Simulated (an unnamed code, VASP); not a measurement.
**One calculation of PtS2, two programs**

```
S Pt
1.0
     3.54153    0.00000    0.00000
    -1.77076    3.06705    0.00000
     0.00000    0.00000   22.46706
S Pt
4 2
Direct
  0.66667 0.33333 0.20029
  0.33333 0.66667 0.31083
  0.50000 0.33333 0.46840
  0.83333 0.00000 0.57894
  0.00000 0.00000 0.25556
  0.16667 0.66667 0.52367
```

Alike in both runs: task single point; functional PBE; dispersion D3(BJ); k mesh 9 × 9 × 1; occupations gaussian, width 0.05 eV; no spin polarisation.

```csv
,VASP,unnamed code
version,VASP 6.6.1,unnamed code
potentials or method,"VASP PAW PBE potentials, release 64 (S, Pt)","scalar-relativistic, plane waves, PAW"
plane-wave cutoff (eV),520,420
valence electrons in the cell,44,60
```

VASP gave:

| Property | Result |
| --- | --- |
| gap on the k mesh at the Fermi level (eV) | 1.50 |
| least direct gap on the mesh (eV) | 1.60 |
| rms of the force components (eV/Å) | 0.028 |

Task: What did the unnamed code give for the same quantities?

Result: gap on the k mesh at the Fermi level (eV): 1.50; least direct gap on the mesh (eV): 1.60; rms of the force components (eV/Å): 0.030.

VASP's potentials hold 44 valence electrons a cell and the unnamed code's 60, so a difference there can come from the potentials and not from the codes.

Spin-orbit coupling is off throughout.

Cost of the runs:

|  | VASP | unnamed code |
| --- | --- | --- |
| wall time | not given | 37 s |
| run on | 1 core | 1 thread |
| processor | Intel Xeon Platinum 8259CL (Skylake/Cascade Lake) | Arm Neoverse V2 |
| launch command | `mpirun -np 1 vasp_std > vasp.out` | `dft run input.yaml --threads 1 --pin off --max-ram 3072MiB --backend cpu --events-out ev --progress --plain --runs-dir out` |

Each run was timed once on a host shared with other jobs, which can slow it. A time includes anything else that the run computed. The unnamed code was a development build.
